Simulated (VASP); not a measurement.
Runs of VASP 6.6.1 on AlP. It takes space group F-43m (No. 216, cubic). The conventional cell has a = 5.479 Å, b = 5.479 Å, c = 5.479 Å, α = 90.00°, β = 90.00°, γ = 90.00°. Within 3.1 Å of Al (site symmetry -43m) lie 4 P at 2.37 Å. P (site symmetry -43m) has 4 Al at 2.37 Å within 3.1 Å. 

| level | potentials or basis | k mesh | cutoff (eV) | smearing | grid for exact exchange (PRECFOCK) | share of exact exchange | screening parameter | gap on the mesh (eV) | pressure (GPa) |
| --- | --- | --- | --- | --- | --- | --- | --- | --- | --- |
| PBE-based screened hybrid with 35 % exact exchange | VASP PAW PBE potentials, release 64 (Al, P) | 4 × 4 × 4 | 400 | gaussian 0.01 eV | Normal | 0.35 | 0.1 1/Å | 3.06 | (b) |
| r2SCAN | VASP PAW PBE potentials, release 64 (Al, P) | 6 × 6 × 6 | 550 | methfessel-paxton 0.5 eV | - | - | - | 1.93 | -0.3 |
| r2SCAN | VASP PAW PBE potentials, release 64 (Al, P) | 6 × 6 × 6 | 550 | methfessel-paxton 0.05 eV | - | - | - | 1.93 | -0.3 |
| PBE-based screened hybrid with 10 % exact exchange | VASP PAW PBE potentials, release 64 (Al, P) | 4 × 4 × 4 | 400 | gaussian 0.01 eV | Normal | 0.1 | 0.3 1/Å | 1.79 | 1.1 |
| LDA | VASP PAW LDA potentials, release 64 (Al, P) | 4 × 4 × 4 | 500 | gaussian 0.01 eV | - | - | - | 1.43 | -1.7 |
| r2SCAN | VASP PAW PBE potentials, release 64 (Al, P) | 6 × 6 × 6 | 550 | gaussian 0.01 eV | - | - | - | 1.93 | -0.3 |
| HSE06 | VASP PAW PBE potentials, release 64 (Al, P) | 4 × 4 × 4 | 400 | gaussian 0.01 eV | Normal | 0.25 | 0.2079 1/Å | 2.30 | 0.0 |
| r2SCAN+rVV10 | VASP PAW PBE potentials, release 64 (Al, P) | 6 × 6 × 6 | 550 | gaussian 0.01 eV | - | - | - | (a) | -0.7 |
| r2SCAN | VASP PAW PBE potentials, release 64 (Al, P) | 3 × 3 × 3 | 550 | gaussian 0.01 eV | - | - | - | 2.53 | 1.0 |
| r2SCAN | VASP PAW PBE potentials, release 64 (Al, P) | 6 × 6 × 6 | 550 | tetrahedron | - | - | - | 1.93 | -0.3 |

Alike in all rows: task single point; no spin polarisation; cell as given.

Problem. Fill in the values left out.

Solution. (a) 1.88; (b) -1.0.

Caveats: some runs use coarse meshes; the PAW data sets were made with another functional, which shifts forces and pressure a little (at least some runs); an odd mesh through Γ misses points on the zone boundary, where band edges can lie (at least some runs).

Timing: 10 timed runs behind this (inputs of 2 atoms) took 2.9 to 79 s of wall time each (median 39 s), on one MPI rank of Intel Xeon Platinum 8259CL (Skylake/Cascade Lake). Among them: LDA single point, 2.9 s; r2SCAN single point (5 runs), 16 to 40 s each; HSE06 single point, 72 s. Launch command: `mpirun -np 1 vasp_std > vasp.out`. The times give a sense of scale, and aren't a controlled comparison. The hosts were shared with other jobs, which can slow a run.
